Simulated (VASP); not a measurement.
# Zn4O (I4/mmm) in VASP: single point with PBE

Aim: the single point of Zn4O with PBE.

Everything below comes from runs of VASP 6.6.1. Logs are shortened: lines on timing, memory, paths and dates and some standing lists are left out, and cuts for length are marked.

### 1 The cell of the first run

The structure is tetragonal, space group I4/mmm (No. 139). The conventional cell has a = 7.077 Å, b = 7.077 Å, c = 2.786 Å, α = 90.00°, β = 90.00°, γ = 90.00°. Zn (site symmetry m2m) has 2 O at 2.36 Å and 8 Zn at 2.69 to 2.79 Å within 3.1 Å. O (site symmetry 4/mmm) has 8 Zn at 2.36 Å and 2 O at 2.79 Å within 3.1 Å.

The cell was generated, and may not be a known phase.

### 2 Single point, PBE

INCAR reads:

```
  PREC = Accurate
  ENCUT = 600
  EDIFF = 1E-6
  ISMEAR = 0
  SIGMA = 0.2
  LREAL = False
  LASPH = True
  NELM = 120
  ALGO = Normal
  ISIF = 2
  LWAVE = False
  LCHARG = True
  GGA = PE
  LELF = True
  LVHAR = True
  NBANDS = 35
  GGA_COMPAT = False
```

KPOINTS reads:

```
regular mesh
0
Gamma
  5 5 5
```

POSCAR reads:

```
Zn4O
1.0
   -3.5384250715      3.5384250715      1.3929542423
    3.5384250715     -3.5384250715      1.3929542423
    3.5384250715      3.5384250715     -1.3929542423
Zn O
4 1
Direct
    0.0000000000      0.2687130834      0.2687130834
    0.0000000000      0.7312869166      0.7312869166
    0.2687130834      0.0000000000      0.2687130834
    0.7312869166      0.0000000000      0.7312869166
    0.5000000000      0.5000000000      0.0000000000
```

Potentials or basis: VASP PAW PBE potentials, release 64 (Zn, O).

Run with:

```bash
$ cat potpaw_PBE.64/Zn/POTCAR potpaw_PBE.64/O/POTCAR > POTCAR
$ mpirun -np 1 vasp_std > vasp.out
```

OUTCAR:

```text
PREC = Accurate
   ENCUT = 600
   EDIFF = 1E-6
   ISMEAR = 0
   LREAL = False
   LASPH = True
   NELM = 120
   ISIF = 2
   GGA = PE

 ion  position               nearest neighbor table
   1  0.000  0.269  0.269-   5 2.36   5 2.36   4 2.69   3 2.69   3 2.70   4 2.70   3 2.70   4 2.70

   2  0.000  0.731  0.731-   5 2.36   5 2.36   4 2.69   3 2.69   4 2.70   4 2.70   3 2.70   3 2.70

   3  0.269  0.000  0.269-   5 2.36   5 2.36   2 2.69   1 2.69   1 2.70   2 2.70   1 2.70   2 2.70

   4  0.731  0.000  0.731-   5 2.36   5 2.36   2 2.69   1 2.69   2 2.70   1 2.70   2 2.70   1 2.70

   5  0.500  0.500  0.000-   3 2.36   1 2.36   2 2.36   4 2.36   3 2.36   1 2.36   2 2.36   4 2.36

  LATTYP: Found a body centered tetragonal cell.
 ALAT       =     7.0768501430
 C/A-ratio  =     0.3936650386

  Lattice vectors:

 A1 = (  -3.5384250715,   3.5384250715,   1.3929542423)
 A2 = (   3.5384250715,  -3.5384250715,   1.3929542423)
 A3 = (   3.5384250715,   3.5384250715,  -1.3929542423)

Analysis of symmetry for initial positions (statically):
=====================================================================
 Subroutine PRICEL returns:
 Original cell was already a primitive cell.

 Routine SETGRP: Setting up the symmetry group for a
 body centered tetragonal supercell.

 Subroutine GETGRP returns: Found 16 space group operations
 (whereof 16 operations were pure point group operations)
 out of a pool of 16 trial point group operations.

The static configuration has the point symmetry D_4h.

Analysis of symmetry for dynamics (positions and initial velocities):
=====================================================================
 Subroutine PRICEL returns:
 Original cell was already a primitive cell.

 Routine SETGRP: Setting up the symmetry group for a
 body centered tetragonal supercell.

 Subroutine GETGRP returns: Found 16 space group operations
 (whereof 16 operations were pure point group operations)
 out of a pool of 16 trial point group operations.

The dynamic configuration has the point symmetry D_4h.

 Subroutine INISYM returns: Found 16 space group operations
 (whereof 16 operations are pure point group operations),
 and found     1 'primitive' translations

----------------------------------------------------------------------------------------

[... 90 lines left out ...]
   NELM   =    120;   NELMIN=  2; NELMDL= -5     # of ELM steps
   EDIFF  = 0.1E-05   stopping-criterion for ELM
   LREAL  =      F    real-space projection
   EDIFFG = 0.1E-04   stopping-criterion for IOM
   NSW    =      0    number of steps for IOM
   IBRION =     -1    ionic relax: 0-MD 1-quasi-New 2-CG
   NFREE  =      0    steps in history (QN), initial steepest desc. (CG)
   ISIF   =      2    stress and relaxation
   ISYM   =      2    0-nonsym 1-usesym 2-fastsym
   POTIM  = 0.5000    time-step for ionic-motion
   TEBEG  =    0.0;   TEEND  =   0.0 temperature during run
   PSTRESS=    0.0 pullay stress
   NELECT =      54.0000    total number of electrons
   NUPDOWN=      -1.0000    fix difference up-down
   EMIN   =  10.00;   EMAX   =-10.00  energy-range for DOS
   EFERMI =   0.00;   METHOD = LEGACY
   ISMEAR =     0;   SIGMA  =   0.20  broadening in eV -4-tet -1-fermi 0-gaus
   EFERMI_NEDOS =   21; number of points for ismear=-14 and -15
   IALGO  =     38    algorithm
   IMIX   =      4    mixing-type and parameters
     AMIX     =   0.40;   BMIX     =  1.00
     AMIX_MAG =   1.60;   BMIX_MAG =  1.00
  volume/ion in A,a.u.               =      13.95        94.15
  Fermi-wavevector in a.u.,A,eV,Ry     =   1.503144  2.840529 30.741556  2.259441
  Thomas-Fermi vector in A             =   2.614292
   LORBIT       =      0    0 simple, 1 ext, 2 COOP (PROOUT), +10 PAW based schemes
   GGA     = PE    functional components
   LHFCALC =     F    Hartree Fock is set to
   AEXX    =    0.0000 exact exchange contribution
   IVDW    =     0    specifies the selected vdW correction
   LEPSILON=     F    determine dielectric tensor
   LRPA    =     F    only Hartree local field effects (RPA)
 non-spin polarized calculation
 Gauss-broadening in eV      SIGMA  =   0.20
  energy-cutoff  :      600.00
  volume of cell :       69.76
 maximum number of plane-waves:      2350
 NGX is ok and might be reduce to    42

 number of electron      54.0000007 magnetization

 Free energy of the ion-electron system (eV)
  ---------------------------------------------------
  ext. energy  EPLUGINS =         0.00000000
  ---------------------------------------------------
  free energy    TOTEN  =       -10.01313419 eV

  energy without entropy =       -9.96184449  energy(sigma->0) =       -9.98748934

 E-fermi :   2.9400     XC(G=0): -11.4372

 val. band max:        2.9301944499   @ k =  -0.4000   0.4000   0.0000
 cond. band min:       3.0449499261   @ k =   0.2000   0.2000   0.0000
 fundamental gap:      0.1147554762
 Fermi energy:         2.9399787629

 k-point     1 :       0.0000    0.0000    0.0000
  band No.  band energies     occupation
      1     -15.7680      2.00000
      2      -5.6875      2.00000
      3      -5.2954      2.00000
      4      -5.2954      2.00000
      5      -4.8476      2.00000
      6      -4.8348      2.00000
[... 673 lines left out ...]
     34      10.4471      0.00000
     35      12.0404      0.00000

------------------------ aborting loop because EDIFF is reached ----------------------------------------

  FORCE on cell =-STRESS in cart. coord.  units (eV):
  Direction    XX          YY          ZZ          XY          YZ          ZX
  --------------------------------------------------------------------------------------
  -------------------------------------------------------------------------------------
  Total        0.2944247      0.2944247     -0.1363369      0.0000000      0.0000000      0.0000000
  in kB        6.7618885      6.7618885     -3.1311726      0.0000000      0.0000000      0.0000000
  external PRESSURE =       3.4642014 kB  Pullay stress =       0.0000000 kB

 VOLUME and BASIS-vectors are now :
 -----------------------------------------------------------------------------
  energy-cutoff  :      600.00
  volume of cell :       69.76
      direct lattice vectors                 reciprocal lattice vectors
    -3.538425071  3.538425071  1.392954242     0.000000000  0.141305804  0.358949336
     3.538425071 -3.538425071  1.392954242     0.141305804  0.000000000  0.358949336
     3.538425071  3.538425071 -1.392954242     0.141305804  0.141305804  0.000000000

 POSITION                                       TOTAL-FORCE (eV/Angst)
 -----------------------------------------------------------------------------------
      1.90164      0.00000      0.00000        -0.010568      0.000000      0.000000
      5.17521      0.00000      0.00000         0.010568      0.000000      0.000000
      0.00000      1.90164      0.00000         0.000000     -0.010568      0.000000
      0.00000      5.17521      0.00000         0.000000      0.010568      0.000000
      0.00000      0.00000      1.39295         0.000000      0.000000     -0.000000
 -----------------------------------------------------------------------------------
    total drift:                                0.000000      0.000000     -0.000000

  FREE ENERGIE OF THE ION-ELECTRON SYSTEM (eV)
  ---------------------------------------------------
  free  energy   TOTEN  =       -10.0131341867 eV

  energy  without entropy=       -9.9618444893  energy(sigma->0) =       -9.98748934
```

OSZICAR:

```text
N       E                     dE             d eps       ncg     rms          rms(c)
DAV:   1     0.418767202054E+03    0.41877E+03   -0.29180E+04  1260   0.261E+03
DAV:   2     0.333736923039E+02   -0.38539E+03   -0.37210E+03  1292   0.485E+02
DAV:   3    -0.109977996136E+02   -0.44371E+02   -0.43176E+02  1356   0.152E+02
DAV:   4    -0.124194776643E+02   -0.14217E+01   -0.14164E+01  1361   0.270E+01
DAV:   5    -0.124273045182E+02   -0.78269E-02   -0.78255E-02  1370   0.180E+00    0.985E+00
DAV:   6    -0.102226487337E+02    0.22047E+01   -0.10193E+01  2005   0.516E+01    0.744E+00
DAV:   7    -0.100434059544E+02    0.17924E+00   -0.38000E+00  1368   0.131E+01    0.368E+00
DAV:   8    -0.100203602067E+02    0.23046E-01   -0.44040E-01  1308   0.358E+00    0.123E+00
DAV:   9    -0.100133669576E+02    0.69932E-02   -0.24335E-02  1713   0.125E+00    0.168E-01
DAV:  10    -0.100132823695E+02    0.84588E-04   -0.53251E-03  1317   0.498E-01    0.106E-01
DAV:  11    -0.100132002819E+02    0.82088E-04   -0.71282E-04  1371   0.183E-01    0.600E-02
DAV:  12    -0.100131303492E+02    0.69933E-04   -0.32270E-04  1499   0.146E-01    0.815E-03
DAV:  13    -0.100131337969E+02   -0.34476E-05   -0.35541E-05  1305   0.326E-02    0.612E-03
DAV:  14    -0.100131341867E+02   -0.38981E-06   -0.56981E-07   778   0.402E-03
   1 F= -.10013134E+02 E0= -.99874893E+01  d E =-.512897E-01
```

stdout:

```text
POSCAR found type information on POSCAR ZnO
 POSCAR found :  2 types and       5 ions
 scaLAPACK will be used
 LDA part: xc-table for (Slater+PW92), standard interpolation
 POSCAR, INCAR and KPOINTS ok, starting setup
 FFT: planning ... GRIDC
 FFT: planning ... GRID_SOFT
 FFT: planning ... GRID
 WAVECAR not read
 entering main loop
```

It took 81 s on 1 thread of Intel Xeon 8481C, shared host; peak memory 0.27 GiB.

Results:

* Free energy: -10.0131 eV
* Pressure: 0.3 GPa
* Largest force: 0.011 eV/Å
* Band gap on the k mesh: zero (bands 27 and 28 overlap by 2.04 eV)

Forces in eV/Å, atoms in the order of the input:
```
Zn  -0.011  0.000  0.000
Zn   0.011  0.000  0.000
Zn   0.000 -0.011  0.000
Zn   0.000  0.011  0.000
O    0.000  0.000  0.000
```

Caveat: the k points lie up to 0.48 Å⁻¹ apart, too coarse for converged energies and pressures of a metal.

The gap in the log of VASP goes by the Fermi energy; the results here count the filled bands.